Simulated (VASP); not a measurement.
# MgI2 (R3m) in VASP: a series of runs

Runs on MgI2. Level: PBE. Tasks: single point.

Program: VASP 6.6.1. These are calculated values, not measurements. Logs are shortened: lines on timing, memory, paths and dates and some standing lists are left out, and cuts for length are marked.

**1. The cell of the first run**

Symmetry: R3m, No. 160, trigonal system. Conventional cell: a = 4.055 Å, b = 4.055 Å, c = 21.113 Å, α = 90.00°, β = 90.00°, γ = 120.00°. Mg (site symmetry 3m) has 6 I at 2.97 Å and 6 Mg at 4.05 Å within 4.1 Å. Within 4.2 Å of I (site symmetry 3m) lie 3 Mg at 2.97 Å and 10 I at 3.66 to 4.11 Å. I (site symmetry 3m) has 3 Mg at 2.97 Å and 10 I at 3.66 to 4.11 Å within 4.2 Å.

**2. Single point, PBE (uniaxial z strain -3.0%)**

Input file INCAR:

```
SYSTEM = MgI2
ALGO = Normal ; EDIFF = 1E-6
ENCUT = 520 ; GGA = PE
ISIF = 2 ; ISMEAR = -1
LASPH = .TRUE. ; LCHARG = .TRUE.
LELF = .TRUE. ; LREAL = .FALSE.
LVHAR = .TRUE. ; LWAVE = .FALSE.
NBANDS = 15 ; NELM = 60
PREC = Accurate ; SIGMA = 0.02
```

Input file KPOINTS:

```
k-points
0
G
  8 8 8
  0 0 0
```

Input file POSCAR:

```
MgI2
1.0
    2.0274773836      1.1705646132      7.0377607660
   -2.0274773836      1.1705646132      7.0377607660
    0.0000000000     -2.3411292264      7.0377607660
Mg I
1 2
Direct
   -0.0000200682     -0.0000200682     -0.0000200682
    0.4200218872      0.4200218872      0.4200218872
    0.2466648478      0.2466648478      0.2466648478
```

Potentials or basis: VASP PAW PBE potentials, release 64 (Mg, I).

Run with:

```sh
> cat potpaw_PBE.64/Mg/POTCAR potpaw_PBE.64/I/POTCAR > POTCAR
> mpirun -np 1 vasp_std > vasp.out
```

OUTCAR:

```text
SYSTEM = MgI2
   EDIFF = 1E-6
   ENCUT = 520
   GGA = PE
   ISIF = 2
   ISMEAR = -1
   LASPH = .TRUE.
   LREAL = .FALSE.
   NELM = 60
   PREC = Accurate

 ion  position               nearest neighbor table
   1  1.000  1.000  1.000-   3 2.97   3 2.97   3 2.97   2 2.97   2 2.97   2 2.97
   2  0.420  0.420  0.420-   1 2.97   1 2.97   1 2.97
   3  0.247  0.247  0.247-   1 2.97   1 2.97   1 2.97

  LATTYP: Found a trigonal (rhomboedric) cell.
 ALAT       =     7.4169375523
 COS(alpha) =     0.8505510777

  Lattice vectors:

 A1 = (   2.0274773836,   1.1705646132,   7.0377607660)
 A2 = (  -2.0274773836,   1.1705646132,   7.0377607660)
 A3 = (   0.0000000000,  -2.3411292264,   7.0377607660)

Analysis of symmetry for initial positions (statically):
=====================================================================
 Subroutine PRICEL returns:
 Original cell was already a primitive cell.

 Routine SETGRP: Setting up the symmetry group for a
 trigonal (rhombohedral) supercell.

 Subroutine GETGRP returns: Found  6 space group operations
 (whereof  6 operations were pure point group operations)
 out of a pool of 12 trial point group operations.

The static configuration has the point symmetry C_3v.

Analysis of symmetry for dynamics (positions and initial velocities):
=====================================================================
 Subroutine PRICEL returns:
 Original cell was already a primitive cell.

 Routine SETGRP: Setting up the symmetry group for a
 trigonal (rhombohedral) supercell.

 Subroutine GETGRP returns: Found  6 space group operations
 (whereof  6 operations were pure point group operations)
 out of a pool of 12 trial point group operations.

The dynamic configuration has the point symmetry C_3v.

 Subroutine INISYM returns: Found  6 space group operations
 (whereof  6 operations are pure point group operations),
 and found     1 'primitive' translations

----------------------------------------------------------------------------------------

                                     Primitive cell

  volume of cell :     100.2160

  direct lattice vectors                    reciprocal lattice vectors
     2.027477384  1.170564613  7.037760766     0.246611875  0.142381433  0.047363550
    -2.027477384  1.170564613  7.037760766    -0.246611875  0.142381433  0.047363550
     0.000000000 -2.341129226  7.037760766     0.000000000 -0.284762865  0.047363550

  length of vectors
     7.416937552  7.416937552  7.416937552     0.288674896  0.288674896  0.288674896

  position of ions in fractional coordinates (direct lattice)
     0.999979932  0.999979932  0.999979932
     0.420021887  0.420021887  0.420021887
     0.246664848  0.246664848  0.246664848

  ion indices of the primitive-cell ions
   primitive index   ion index
                 1           1
                 2           2
                 3           3

----------------------------------------------------------------------------------------

 KPOINTS: k-points

Automatic generation of k-mesh.
 Grid dimensions read from file:
 generate k-points for:    8    8    8

 Generating k-lattice:

  Cartesian coordinates                     Fractional coordinates (reciprocal lattice)
     0.030826484  0.017797679  0.005920444     0.125000000 -0.000000000  0.000000000
    -0.030826484  0.017797679  0.005920444    -0.000000000  0.125000000  0.000000000
     0.000000000 -0.035595358  0.005920444     0.000000000  0.000000000  0.125000000

  Length of vectors
     0.036084362  0.036084362  0.036084362

  Shift w.r.t. Gamma in fractional coordinates (k-lattice)
     0.000000000  0.000000000  0.000000000

 Subroutine IBZKPT returns following result:
 ===========================================

 Found     65 irreducible k-points:

 Following reciprocal coordinates:
            Coordinates               Weight
  0.000000  0.000000  0.000000      1.000000
  0.125000  0.000000 -0.000000      6.000000
  0.250000  0.000000 -0.000000      6.000000
  0.375000  0.000000  0.000000      6.000000
  0.500000  0.000000 -0.000000      3.000000
  0.125000  0.125000 -0.000000      6.000000
[... 16 lines left out ...]
  0.250000  0.125000  0.125000      6.000000
  0.375000  0.125000  0.125000      6.000000
 [... further k-points ...]
   k-points           NKPTS =     65   k-points in BZ     NKDIM =     65   number of bands    NBANDS=     15
   number of dos      NEDOS =    301   number of ions     NIONS =      3
   total plane-waves  NPLWV = 175616
   dimension x,y,z NGX =    56 NGY =   56 NGZ =   56
   dimension x,y,z NGXF=   112 NGYF=  112 NGZF=  112
   ions per type =               1   2
   NGX,Y,Z   is equivalent  to a cutoff of  12.55, 12.55, 12.55 a.u.
   NGXF,Y,Z  is equivalent  to a cutoff of  25.10, 25.10, 25.10 a.u.
 SYSTEM =  MgI2
   PREC   = accura    normal or accurate (medium, high low for compatibility)
   ISTART =      0    job   : 0-new  1-cont  2-samecut
   ICHARG =      2    charge: 1-file 2-atom 10-const
   ISPIN  =      1    spin polarized calculation?
   LNONCOLLINEAR =      F non collinear calculations
   LSORBIT =      F    spin-orbit coupling
   LASPH  =      T    aspherical Exc in radial PAW
   ENCUT  =  520.0 eV  38.22 Ry    6.18 a.u.  13.79 13.79 13.79*2*pi/ulx,y,z
   NELM   =     60;   NELMIN=  2; NELMDL= -5     # of ELM steps
   EDIFF  = 0.1E-05   stopping-criterion for ELM
   LREAL  =      F    real-space projection
   EDIFFG = 0.1E-04   stopping-criterion for IOM
   NSW    =      0    number of steps for IOM
   IBRION =     -1    ionic relax: 0-MD 1-quasi-New 2-CG
   NFREE  =      0    steps in history (QN), initial steepest desc. (CG)
   ISIF   =      2    stress and relaxation
   ISYM   =      2    0-nonsym 1-usesym 2-fastsym
   POTIM  = 0.5000    time-step for ionic-motion
   TEBEG  =    0.0;   TEEND  =   0.0 temperature during run
   PSTRESS=    0.0 pullay stress
   NELECT =      16.0000    total number of electrons
   NUPDOWN=      -1.0000    fix difference up-down
   EMIN   =  10.00;   EMAX   =-10.00  energy-range for DOS
   EFERMI =   0.00;   METHOD = LEGACY
   ISMEAR =    -1;   SIGMA  =   0.02  broadening in eV -4-tet -1-fermi 0-gaus
   EFERMI_NEDOS =   21; number of points for ismear=-14 and -15
   IALGO  =     38    algorithm
   IMIX   =      4    mixing-type and parameters
     AMIX     =   0.40;   BMIX     =  1.00
     AMIX_MAG =   1.60;   BMIX_MAG =  1.00
  volume/ion in A,a.u.               =      33.41       225.43
  Fermi-wavevector in a.u.,A,eV,Ry     =   0.888115  1.678294 10.731567  0.788748
  Thomas-Fermi vector in A             =   2.009502
   LORBIT       =      0    0 simple, 1 ext, 2 COOP (PROOUT), +10 PAW based schemes
   GGA     = PE    functional components
   LHFCALC =     F    Hartree Fock is set to
   AEXX    =    0.0000 exact exchange contribution
   IVDW    =     0    specifies the selected vdW correction
   LEPSILON=     F    determine dielectric tensor
   LRPA    =     F    only Hartree local field effects (RPA)
 non-spin polarized calculation
  energy-cutoff  :      520.00
  volume of cell :      100.22
 maximum number of plane-waves:      2722
   NGX = 27   NGY = 27   NGZ = 27

 number of electron      16.0000000 magnetization

 Free energy of the ion-electron system (eV)
  ---------------------------------------------------
  ext. energy  EPLUGINS =         0.00000000
  ---------------------------------------------------
  free energy    TOTEN  =        -7.19439896 eV

  energy without entropy =       -7.19439896  energy(sigma->0) =       -7.19439896

 E-fermi :   3.3696     XC(G=0):  -8.3579

 val. band max:        2.9319483085   @ k =   0.5000   0.5000   0.5000
 cond. band min:       5.6862500425   @ k =  -0.3750   0.1250   0.1250
 fundamental gap:      2.7543017340
 Fermi energy:         3.3696203484

 k-point     1 :       0.0000    0.0000    0.0000
  band No.  band energies     occupation
      1      -9.5232      2.00000
      2      -8.7834      2.00000
      3      -1.3221      2.00000
      4       2.4464      2.00000
      5       2.4464      2.00000
      6       2.6403      2.00000
      7       2.7686      2.00000
      8       2.7686      2.00000
      9       5.6978      0.00000
     10       8.4508      0.00000
     11       9.4214      0.00000
     12       9.4214      0.00000
     13       9.4602      0.00000
     14      11.2284      0.00000
     15      11.2284      0.00000

 k-point     2 :       0.1250    0.0000   -0.0000
  band No.  band energies     occupation
      1      -9.4378      2.00000
      2      -8.7239      2.00000
      3      -1.1837      2.00000
      4       1.6296      2.00000
      5       2.0927      2.00000
      6       2.3117      2.00000
      7       2.6358      2.00000
      8       2.7979      2.00000
      9       6.3255      0.00000
     10       8.6853      0.00000
     11       8.9784      0.00000
     12       9.6837      0.00000
     13       9.7914      0.00000
     14      10.2819      0.00000
     15      10.9352      0.00000

 k-point     3 :       0.2500    0.0000   -0.0000
  band No.  band energies     occupation
      1      -9.2153      2.00000
      2      -8.5736      2.00000
      3      -0.8227      2.00000
      4       0.3211      2.00000
      5       1.0941      2.00000
      6       2.0260      2.00000
      7       2.3394      2.00000
      8       2.7728      2.00000
      9       6.6504      0.00000
     10       7.5838      0.00000
     11       8.9443      0.00000
     12       9.5460      0.00000
     13      10.0539      0.00000
     14      11.0426      0.00000
     15      11.3493      0.00000

 k-point     4 :       0.3750    0.0000    0.0000
  band No.  band energies     occupation
      1      -8.9625      2.00000
      2      -8.4141      2.00000
      3      -0.8233      2.00000
      4      -0.2843      2.00000
      5       0.3664      2.00000
      6       1.7811      2.00000
      7       2.0714      2.00000
      8       2.6752      2.00000
      9       6.0720      0.00000
     10       6.7282      0.00000
     11       8.4553      0.00000
     12       9.9357      0.00000
     13      10.1004      0.00000
     14      11.4541      0.00000
     15      12.6787      0.00000
[... 307 lines left out ...]
 k-point    22 :       0.1250    0.1250    0.1250
  band No.  band energies     occupation
      1      -9.5022      2.00000
      2      -8.8137      2.00000
      3      -1.2258      2.00000
      4       2.4041      2.00000
      5       2.4200      2.00000
      6       2.4200      2.00000
      7       2.7995      2.00000
      8       2.7995      2.00000
      9       5.8589      0.00000
     10       8.3421      0.00000
     11       9.4085      0.00000
     12       9.4085      0.00000
     13       9.6233      0.00000
     14      11.2967      0.00000
     15      11.2967      0.00000

 k-point    23 :       0.2500    0.1250    0.1250
  band No.  band energies     occupation
      1      -9.4045      2.00000
      2      -8.7708      2.00000
      3      -1.0368      2.00000
      4       1.5393      2.00000
      5       2.1736      2.00000
      6       2.3113      2.00000
      7       2.5050      2.00000
      8       2.6363      2.00000
      9       6.4662      0.00000
     10       8.6841      0.00000
     11       8.9173      0.00000
     12       9.6319      0.00000
     13       9.8956      0.00000
     14      10.3125      0.00000
     15      10.8566      0.00000

 k-point    24 :       0.3750    0.1250    0.1250
  band No.  band energies     occupation
      1      -9.1763      2.00000
      2      -8.6262      2.00000
      3      -0.7062      2.00000
      4       0.3380      2.00000
      5       1.2049      2.00000
      6       2.0237      2.00000
      7       2.3420      2.00000
      8       2.4020      2.00000
      9       6.5261      0.00000
     10       7.6160      0.00000
     11       8.8462      0.00000
     12      10.0256      0.00000
     13      10.0507      0.00000
     14      10.8829      0.00000
     15      11.4928      0.00000

 [... further k-points ...]

------------------------ aborting loop because EDIFF is reached ----------------------------------------

  FORCE on cell =-STRESS in cart. coord.  units (eV):
  Direction    XX          YY          ZZ          XY          YZ          ZX
  --------------------------------------------------------------------------------------
  -------------------------------------------------------------------------------------
  Total        0.7122073      0.7122073      1.2961095     -0.0000000      0.0000000      0.0000000
  in kB       11.3862275     11.3862275     20.7212101     -0.0000000      0.0000000      0.0000000
  external PRESSURE =      14.4978883 kB  Pullay stress =       0.0000000 kB

 VOLUME and BASIS-vectors are now :
 -----------------------------------------------------------------------------
  energy-cutoff  :      520.00
  volume of cell :      100.22
      direct lattice vectors                 reciprocal lattice vectors
     2.027477384  1.170564613  7.037760766     0.246611875  0.142381433  0.047363550
    -2.027477384  1.170564613  7.037760766    -0.246611875  0.142381433  0.047363550
     0.000000000 -2.341129226  7.037760766     0.000000000 -0.284762865  0.047363550

 POSITION                                       TOTAL-FORCE (eV/Angst)
 -----------------------------------------------------------------------------------
      0.00000      0.00000     21.11286         0.000000      0.000000     -0.000887
      0.00000      0.00000      8.86804         0.000000      0.000000     -0.002421
      0.00000      0.00000      5.20790         0.000000      0.000000      0.003308
 -----------------------------------------------------------------------------------
    total drift:                               -0.000000     -0.000000     -0.000135

  FREE ENERGIE OF THE ION-ELECTRON SYSTEM (eV)
  ---------------------------------------------------
  free  energy   TOTEN  =        -7.1943989600 eV

  energy  without entropy=       -7.1943989600  energy(sigma->0) =       -7.19439896
```

It took 8.6 min on 1 thread of Intel Xeon 8259CL, shared host; peak memory 0.46 GiB.

What came out:

- Free energy: -7.1944 eV
- Pressure: 1.4 GPa
- Largest force: 0.003 eV/Å
- Band gap on the k mesh: 2.75 eV (least direct gap 2.93 eV)

Forces on the atoms (eV/Å):
```
Mg   0.000  0.000 -0.001
I    0.000  0.000 -0.002
I    0.000  0.000  0.003
```

Caveat: the cell differs from its parent crystal (uniaxial z strain -3.0%); spin-orbit coupling is left out, which moves the levels of the heavy elements.

**3. Single point, PBE (epitaxial xy strain -1.5%)**

Input file INCAR:

```
SYSTEM = MgI2
ALGO = Normal
EDIFF = 1E-7
ENCUT = 520
GGA = PE
ISIF = 2
ISMEAR = -1
LASPH = .TRUE.
LCHARG = .FALSE.
LREAL = .FALSE.
LWAVE = .FALSE.
NBANDS = 15
NELM = 80
PREC = Accurate
SIGMA = 0.02
```

KPOINTS is that of step 2.

Input file POSCAR:

```
MgI2
1.0
    1.9970652229      1.1530061440      7.2810807695
   -1.9970652229      1.1530061440      7.2810807695
    0.0000000000     -2.3060122880      7.2810807695
Mg I
1 2
Direct
   -0.0000100360     -0.0000100360     -0.0000100360
    0.4179194844      0.4179194844      0.4179194844
    0.2487572183      0.2487572183      0.2487572183
```

Potentials or basis: VASP PAW PBE potentials, release 64 (Mg, I).

Run with:

```sh
> cat potpaw_PBE.64/Mg/POTCAR potpaw_PBE.64/I/POTCAR > POTCAR
> mpirun -np 1 vasp_std > vasp.out
```

Run time: 7.8 min. Hardware: 1 thread of Intel Xeon 8259CL, shared host; peak memory 0.52 GiB.

The run converged. Its results:

```yaml
Free_energy: -7.1984 eV
Pressure: 1.9 GPa
Band_gap_on_the_k_mesh: 2.64 eV (least direct gap 2.91 eV)
```

Stress tensor (GPa, compression positive):
```
2.16 0.00 0.00
0.00 2.16 0.00
0.00 0.00 1.25
```

Levels at points of the mesh, in eV from the valence-band top:
```csv
k point,band 6,band 7,band 8,band 9,band 10,band 11
"(0.00, 0.00, 0.00)",-0.46,-0.11,-0.11,2.80,5.58,6.15
"(0.50, 0.00, 0.00)",-1.29,-0.95,-0.52,2.64,3.53,5.29
"(0.50, 0.50, 0.00)",-1.45,-0.98,-0.73,3.06,3.63,5.33
"(0.50, 0.50, 0.50)",-0.54,0.00,0.00,3.66,5.30,6.53
```

Caveat: the cell differs from its parent crystal (epitaxial xy strain -1.5%); spin-orbit coupling is left out, which moves the levels of the heavy elements. A k mesh can miss the band edges.

**4. Single point, PBE**

This run uses another cell than the first one, of 34.44 Å³/atom.

Input file INCAR:

```
SYSTEM = MgI2
PREC = Accurate
ENCUT = 520
EDIFF = 1E-7
ISMEAR = -1
SIGMA = 0.02
LREAL = .False.
LASPH = .True.
NELM = 100
ALGO = Normal
ISIF = 2
LWAVE = .False.
LCHARG = .False.
GGA = PE
NBANDS = 15
```

Input file KPOINTS:

```
Automatic mesh
0
Gamma
  8 8 8
  0 0 0
```

Input file POSCAR:

```
MgI2
1.0
    2.0274773836      1.1705646132      7.2554234701
   -2.0274773836      1.1705646132      7.2554234701
    0.0000000000     -2.3411292264      7.2554234701
Mg I
1 2
Direct
   -0.0000100360     -0.0000100360     -0.0000100360
    0.4179194844      0.4179194844      0.4179194844
    0.2487572183      0.2487572183      0.2487572183
```

Run with:

```sh
> cat potpaw_PBE.64/Mg/POTCAR potpaw_PBE.64/I/POTCAR > POTCAR
> mpirun -np 1 vasp_std > vasp.out
```

Run time: 8.6 min. Hardware: 1 thread of Intel Xeon 8259CL, shared host; peak memory 0.52 GiB.

Results (log left out):

| Quantity | Value |
| --- | --- |
| Free energy | -7.2255 eV |
| Pressure | 1.0 GPa |
| Largest force | 0.011 eV/Å |
| Band gap on the k mesh | 2.75 eV (least direct gap 2.87 eV) |

Forces in eV/Å, atoms in the order of the input:
```
Mg   0.000  0.000  0.000
I    0.000  0.000 -0.010
I    0.000  0.000  0.011
```

Stress tensor (GPa, compression positive):
```
0.96 0.00 0.00
0.00 0.96 0.00
0.00 0.00 1.14
```

Levels at points of the mesh, in eV from the valence-band top:
| k point | band 4 | band 5 | band 6 | band 7 | band 8 | band 9 | band 10 | band 11 | band 12 | band 13 |
| --- | --- | --- | --- | --- | --- | --- | --- | --- | --- | --- |
| (0.00, 0.00, 0.00) | -0.47 | -0.47 | -0.46 | -0.11 | -0.11 | 2.76 | 5.52 | 6.36 | 6.51 | 6.51 |
| (0.50, 0.00, 0.00) | -3.13 | -2.66 | -1.24 | -0.89 | -0.38 | 2.75 | 3.59 | 5.36 | 6.96 | 7.06 |
| (0.50, 0.50, 0.00) | -3.19 | -2.47 | -1.41 | -0.83 | -0.67 | 3.15 | 3.73 | 5.42 | 6.43 | 6.47 |
| (0.50, 0.50, 0.50) | -1.89 | -0.56 | -0.56 | 0.00 | 0.00 | 3.56 | 5.22 | 6.46 | 6.46 | 6.79 |

Caveat: spin-orbit coupling is left out, which moves the levels of the heavy elements. A k mesh can miss the band edges.

**5. Overview**

```tsv
cell	gap on the mesh (eV)	pressure (GPa)
a = 7.417 Å, angles 31.7°, 3 atoms, atomic positions A	2.75	1.4
a = 7.638 Å, angles 30.3°, 3 atoms, atomic positions B	2.64	1.9
a = 7.624 Å, angles 30.8°, 3 atoms, atomic positions B	2.75	1.0
```

Alike in all rows: task single point; level PBE; potentials or basis VASP PAW PBE potentials, release 64 (Mg, I); no spin polarisation; k mesh 8 × 8 × 8; cutoff (eV) 520; smearing fermi-dirac 0.02 eV.

Caveats: spin-orbit coupling is left out, which moves the levels of the heavy elements.

Absolute energies hang on the potentials; compare differences alone.
